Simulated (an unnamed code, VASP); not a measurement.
One calculation of BaO, two programs

```
Ba O
1.0
     0.00000    2.71283    2.71283
     2.71283    0.00000    2.71283
     2.71283    2.71283    0.00000
Ba O
1 1
Direct
  0.00000 0.00000 0.00000
  0.50000 0.50000 0.50000
```

Change from the starting cell: volume scaled by 0.96.

Alike in both runs: task single point; functional PBE; k mesh 8 × 8 × 8; occupations fermi-dirac, width 0.05 eV; no spin polarisation.

|  | VASP | unnamed code |
| --- | --- | --- |
| version | VASP 6.6.1 | unnamed code |
| potentials or method | VASP PAW PBE potentials, release 64 (Ba_sv, O), cutoff 600 eV | all-electron LAPW, scalar-relativistic |

VASP gave:

| Property | Result |
| --- | --- |
| gap on the k mesh at the Fermi level (eV) | 1.74 |
| least direct gap on the mesh (eV) | 1.74 |
| pressure (GPa) | 8.8 |

**Question.** Which values does the unnamed code return?

**Answer.** gap on the k mesh at the Fermi level (eV): 1.81; least direct gap on the mesh (eV): 1.81; pressure (GPa): 6.7.

The unnamed code ran all-electron here, and VASP with PAW potentials.

Spin-orbit coupling is off throughout.

Cost of the runs:

|  | VASP | unnamed code |
| --- | --- | --- |
| wall time | not given | 6.7 s |
| run on | 1 core | 1 thread |
| processor | Intel Xeon Platinum 8259CL (Skylake/Cascade Lake) | Arm Neoverse V1 |
| launch command | `mpirun -np 1 vasp_std > vasp.out` | `dft run input.yaml --threads 1 --pin off --max-ram 3072MiB --backend cpu --events-out ev --progress --plain --runs-dir out` |

Each time is that of a single run on a shared host, so it is rough. A time includes anything else that the run computed. The unnamed code was a development build.
